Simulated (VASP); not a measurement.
# Ag (Cmcm) in VASP: single point with PBEsol

Aim: the single point of Ag with PBEsol.

All numbers are computed with VASP 6.6.1; they aren't measurements. Logs are shortened: lines on timing, memory, paths and dates and some standing lists are left out, and cuts for length are marked.

**1. The cell of the first run**

It takes space group Cmcm (No. 63, orthorhombic). The conventional cell has a = 3.225 Å, b = 4.561 Å, c = 4.561 Å, α = 90.00°, β = 90.00°, γ = 90.00°. Ag (site symmetry m2m) has 14 Ag at 2.79 to 3.44 Å within 3.7 Å.

**2. Single point, PBEsol**

The input, INCAR:

```
PREC     = Accurate       # precision mode
ENCUT    = 520            # plane-wave cutoff, eV
EDIFF    = 1E-6           # SCF threshold, eV
ISMEAR   = 0              # smearing method
SIGMA    = 0.15           # smearing width, eV
LREAL    = F              # projectors in reciprocal space
LASPH    = T              # aspherical terms in the spheres
NELM     = 80             # most SCF steps
ALGO     = Fast           # electronic algorithm
ISIF     = 2              # what is computed and relaxed
LWAVE    = F              # write WAVECAR
LCHARG   = F              # write CHGCAR
GGA      = PS             # functional
NBANDS   = 18             # bands
```

The input, KPOINTS:

```
regular mesh
0
Gamma
  22 22 14
```

The input, POSCAR:

```
Ag
1.0
   -1.6125573273      1.6125573273      1.6125573273
    1.6125573273     -1.6125573273      1.6125573273
    3.2251146547      3.2251146547      0.0000000000
Ag
2
Direct
    0.0328875183     -0.0328875183      0.0000000000
    0.4671124817      0.5328875183      0.5000000000
```

Potentials or basis: VASP PAW PBE potentials, release 64 (Ag).

Run with:

```bash
$ cat potpaw_PBE.64/Ag/POTCAR > POTCAR
$ mpirun -np 1 vasp_std > vasp.out
```

OUTCAR:

```text
PREC = Accurate
   ENCUT = 520
   EDIFF = 1E-6
   ISMEAR = 0
   LREAL = F
   LASPH = T
   NELM = 80
   ISIF = 2
   GGA = PS

 ion  position               nearest neighbor table
   1  0.033  0.967  0.000-   2 2.81   2 2.81   2 2.81   2 2.81   2 3.02   2 3.02   2 3.44   2 3.44

   2  0.467  0.533  0.500-   1 2.81   1 2.81   1 2.81   1 2.81   1 3.02   1 3.02   1 3.44   1 3.44

  LATTYP: Found a base centered orthorhombic cell.
 ALAT       =     3.2251146546
 B/A-ratio  =     1.4142135624
 C/A-ratio  =     1.4142135624

  Lattice vectors:

 A1 = (  -1.6125573273,   1.6125573273,   1.6125573273)
 A2 = (   1.6125573273,  -1.6125573273,   1.6125573273)
 A3 = (   3.2251146547,   3.2251146547,   0.0000000000)

Analysis of symmetry for initial positions (statically):
=====================================================================
 Subroutine PRICEL returns:
 Original cell was already a primitive cell.

 Routine SETGRP: Setting up the symmetry group for a
 base centered orthorhombic supercell.

 Subroutine GETGRP returns: Found  8 space group operations
 (whereof  4 operations were pure point group operations)
 out of a pool of  8 trial point group operations.

The static configuration has the point symmetry C_2v.
 The point group associated with its full space group is D_2h.

Analysis of symmetry for dynamics (positions and initial velocities):
=====================================================================
 Subroutine PRICEL returns:
 Original cell was already a primitive cell.

 Routine SETGRP: Setting up the symmetry group for a
 base centered orthorhombic supercell.

 Subroutine GETGRP returns: Found  8 space group operations
 (whereof  4 operations were pure point group operations)
 out of a pool of  8 trial point group operations.

The dynamic configuration has the point symmetry C_2v.
 The point group associated with its full space group is D_2h.

 Subroutine INISYM returns: Found  8 space group operations
 (whereof  4 operations are pure point group operations),
 and found     1 'primitive' translations

----------------------------------------------------------------------------------------

                                     Primitive cell

  volume of cell :      33.5456

[... 78 lines left out ...]
 SYSTEM =  unknown system
   PREC   = accura    normal or accurate (medium, high low for compatibility)
   ISTART =      0    job   : 0-new  1-cont  2-samecut
   ICHARG =      2    charge: 1-file 2-atom 10-const
   ISPIN  =      1    spin polarized calculation?
   LNONCOLLINEAR =      F non collinear calculations
   LSORBIT =      F    spin-orbit coupling
   LASPH  =      T    aspherical Exc in radial PAW
   ENCUT  =  520.0 eV  38.22 Ry    6.18 a.u.   5.19  5.19  8.48*2*pi/ulx,y,z
   NELM   =     80;   NELMIN=  2; NELMDL= -5     # of ELM steps
   EDIFF  = 0.1E-05   stopping-criterion for ELM
   LREAL  =      F    real-space projection
   EDIFFG = 0.1E-04   stopping-criterion for IOM
   NSW    =      0    number of steps for IOM
   IBRION =     -1    ionic relax: 0-MD 1-quasi-New 2-CG
   NFREE  =      0    steps in history (QN), initial steepest desc. (CG)
   ISIF   =      2    stress and relaxation
   ISYM   =      2    0-nonsym 1-usesym 2-fastsym
   POTIM  = 0.5000    time-step for ionic-motion
   TEBEG  =    0.0;   TEEND  =   0.0 temperature during run
   PSTRESS=    0.0 pullay stress
   NELECT =      22.0000    total number of electrons
   NUPDOWN=      -1.0000    fix difference up-down
   EMIN   =  10.00;   EMAX   =-10.00  energy-range for DOS
   EFERMI =   0.00;   METHOD = LEGACY
   ISMEAR =     0;   SIGMA  =   0.15  broadening in eV -4-tet -1-fermi 0-gaus
   EFERMI_NEDOS =   21; number of points for ismear=-14 and -15
   IALGO  =     68    algorithm
   IMIX   =      4    mixing-type and parameters
     AMIX     =   0.40;   BMIX     =  1.00
     AMIX_MAG =   1.60;   BMIX_MAG =  1.00
  volume/ion in A,a.u.               =      16.77       113.19
  Fermi-wavevector in a.u.,A,eV,Ry     =   1.422342  2.687836 27.525341  2.023056
  Thomas-Fermi vector in A             =   2.543056
   LORBIT       =      0    0 simple, 1 ext, 2 COOP (PROOUT), +10 PAW based schemes
   GGA     = PS    functional components
   LHFCALC =     F    Hartree Fock is set to
   AEXX    =    0.0000 exact exchange contribution
   IVDW    =     0    specifies the selected vdW correction
   LEPSILON=     F    determine dielectric tensor
   LRPA    =     F    only Hartree local field effects (RPA)
 non-spin polarized calculation
 RMM-DIIS sequential band-by-band and
 Gauss-broadening in eV      SIGMA  =   0.15
  energy-cutoff  :      520.00
  volume of cell :       33.55
 maximum number of plane-waves:       922
 NGX is ok and might be reduce to    24

 number of electron      21.9999994 magnetization

 Free energy of the ion-electron system (eV)
  ---------------------------------------------------
  ext. energy  EPLUGINS =         0.00000000
  ---------------------------------------------------
  free energy    TOTEN  =        -6.55043033 eV

  energy without entropy =       -6.54309032  energy(sigma->0) =       -6.54676033

 E-fermi :   8.4661     XC(G=0): -12.5086

 val. band max:        8.4598330305   @ k =  -0.4545   0.1364   0.5000
 cond. band min:       8.4672029470   @ k =   0.4091   0.1818   0.0714
 fundamental gap:      0.0073699165
 Fermi energy:         8.4660785202

 k-point     1 :       0.0000    0.0000    0.0000
  band No.  band energies     occupation
      1       0.5154      2.00000
      2       1.9553      2.00000
      3       2.7265      2.00000
      4       3.4635      2.00000
      5       3.6069      2.00000
      6       3.6208      2.00000
[... 481 lines left out ...]
      5       3.7511      2.00000
      6       3.8791      2.00000
[... 10 lines left out ...]
     17      21.5637      0.00000
     18      25.3813      0.00000

 [... further k-points ...]
[... 5 lines left out ...]
  --------------------------------------------------------------------------------------
  -------------------------------------------------------------------------------------
  Total        0.0126806      0.0126806     -0.1520710     -0.0989368      0.0000000      0.0000000
  in kB        0.6056415      0.6056415     -7.2630911     -4.7253398      0.0000000      0.0000000
  external PRESSURE =      -2.0172694 kB  Pullay stress =       0.0000000 kB

 VOLUME and BASIS-vectors are now :
 -----------------------------------------------------------------------------
  energy-cutoff  :      520.00
  volume of cell :       33.55
      direct lattice vectors                 reciprocal lattice vectors
    -1.612557327  1.612557327  1.612557327    -0.155033248  0.155033248  0.310066496
     1.612557327 -1.612557327  1.612557327     0.155033248 -0.155033248  0.310066496
     3.225114655  3.225114655  0.000000000     0.155033248  0.155033248  0.000000000

 POSITION                                       TOTAL-FORCE (eV/Angst)
 -----------------------------------------------------------------------------------
      1.50649     -1.50649      1.61256        -0.007645      0.007645      0.000000
      1.71862      1.50649      1.61256         0.007645     -0.007645      0.000000
 -----------------------------------------------------------------------------------
    total drift:                                0.000000      0.000000      0.000000

  FREE ENERGIE OF THE ION-ELECTRON SYSTEM (eV)
  ---------------------------------------------------
  free  energy   TOTEN  =        -6.5504303349 eV

  energy  without entropy=       -6.5430903185  energy(sigma->0) =       -6.54676033
```

OSZICAR:

```text
N       E                     dE             d eps       ncg     rms          rms(c)
DAV:   1     0.126953295263E+03    0.12695E+03   -0.11495E+04 38496   0.120E+03
DAV:   2    -0.510076581198E+01   -0.13205E+03   -0.12553E+03 39710   0.270E+02
DAV:   3    -0.725363464869E+01   -0.21529E+01   -0.21456E+01 43900   0.392E+01
DAV:   4    -0.726077790067E+01   -0.71433E-02   -0.71427E-02 41920   0.223E+00
DAV:   5    -0.726084011907E+01   -0.62218E-04   -0.62219E-04 41806   0.219E-01    0.818E+00
RMM:   6    -0.657837122569E+01    0.68247E+00   -0.15792E+00 38391   0.102E+01    0.486E+00
RMM:   7    -0.655845962170E+01    0.19912E-01   -0.28809E-02 39911   0.166E+00    0.278E+00
RMM:   8    -0.655046820963E+01    0.79914E-02   -0.27339E-03 40840   0.492E-01    0.261E-01
RMM:   9    -0.655043178151E+01    0.36428E-04   -0.49388E-04 42068   0.180E-01    0.806E-02
RMM:  10    -0.655043023764E+01    0.15439E-05   -0.65649E-05 42258   0.610E-02    0.433E-02
RMM:  11    -0.655042986790E+01    0.36974E-06   -0.14716E-05 39195   0.233E-02    0.202E-02
RMM:  12    -0.655043033490E+01   -0.46700E-06   -0.56964E-06 38651   0.178E-02
   1 F= -.65504303E+01 E0= -.65467603E+01  d E =-.734002E-02
```

stdout:

```text
POSCAR found type information on POSCAR Ag
 POSCAR found :  1 types and       2 ions
 scaLAPACK will be used
 -----------------------------------------------------------------------------
|                                                                             |
|                                                                             |
|     You enforced a specific xc type in the INCAR file but a different       |
|     I HOPE YOU KNOW WHAT YOU ARE DOING!                                     |
|                                                                             |
 -----------------------------------------------------------------------------

 LDA part: xc-table for (Slater+PW92), standard interpolation
 POSCAR, INCAR and KPOINTS ok, starting setup
 FFT: planning ... GRIDC
 FFT: planning ... GRID_SOFT
 FFT: planning ... GRID
 WAVECAR not read
 entering main loop
```

It took 7.7 min on 1 thread of Intel Xeon Platinum 8259CL at 2.50GHz (Skylake/Cascade Lake), shared host; peak memory 0.59 GiB.

Results:

* Free energy: -6.5504 eV
* Pressure: -0.2 GPa
* Largest force: 0.011 eV/Å
* Band gap on the k mesh: zero (bands 11 and 12 overlap by 7.75 eV)

Forces on the atoms (eV/Å):
```
Ag  -0.008  0.008  0.000
Ag   0.008 -0.008  0.000
```

Levels at points of the mesh, in eV from the Fermi level:
| k point | band 8 | band 9 | band 10 | band 11 | band 12 | band 13 | band 14 | band 15 |
| --- | --- | --- | --- | --- | --- | --- | --- | --- |
| (0.00, 0.00, 0.00) | -3.69 | -3.62 | -3.33 | -2.64 | -0.17 | 4.24 | 13.54 | 14.80 |
| (0.50, 0.00, 0.00) | -3.35 | -3.22 | -3.21 | 0.04 | 0.53 | 7.43 | 7.88 | 8.44 |
| (0.50, 0.50, 0.00) | -2.81 | -2.73 | -2.57 | 0.08 | 3.95 | 6.89 | 7.23 | 7.26 |
| (0.00, 0.00, 0.50) | -3.99 | -3.78 | -3.78 | -3.31 | -3.31 | 12.15 | 12.15 | 15.60 |
| (0.50, 0.00, 0.50) | -3.43 | -2.60 | -2.60 | -0.10 | -0.10 | 4.19 | 4.19 | 13.62 |
| (0.50, 0.50, 0.50) | -3.73 | -2.64 | -2.64 | 2.90 | 2.90 | 5.29 | 5.29 | 10.22 |

Caveat: the PAW data sets were made with another functional, which shifts forces and pressure a little.
